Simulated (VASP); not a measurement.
Br: single point with r2SCAN

The system is Br.

```
Br
1.0
     3.94554    0.00000    0.00000
    -1.97277    3.41694    0.00000
     0.00000    0.00000    8.38534
Br
4
Direct
  0.00000 0.00000 0.00000
  0.00000 0.00000 0.50000
  0.33333 0.66667 0.75000
  0.66667 0.33333 0.25000
```

```
Program                : VASP 6.6.1
Task                   : single point
Functional             : r2SCAN
Potentials or basis    : VASP PAW PBE potentials, release 64 (Br)
Cutoff                 : 520 eV
k mesh                 : 15 × 15 × 6
Occupations            : gaussian, width 0.1 eV
Spin                   : no spin polarisation
Dipole correction      : no
Further INCAR settings : ALGO = Normal; EDIFF = 1e-07; NBANDS = 22
```

| Item | Value |
| --- | --- |
| Pressure | 0.0 GPa |
| Band gap on the k mesh | zero (bands 14 and 15 overlap by 0.81 eV) |

Levels at points of the mesh, in eV from the Fermi level:
```
           k point  band 11  band 12  band 13  band 14  band 15  band 16  band 17  band 18
(0.00, 0.00, 0.00)    -1.48    -1.33    -1.33    -0.24    -0.24     0.75     6.85     7.48
(0.00, 0.00, 0.50)    -0.62    -0.62    -0.62    -0.62    -0.28    -0.28     7.80     7.80
```

It took 9.9 min on 1 thread of Intel(R) Xeon(R) 6975P-C (Granite Rapids) (shared host), peak memory 0.36 GiB.

Caveat: the PAW data sets were made with another functional, which shifts forces and pressure a little.
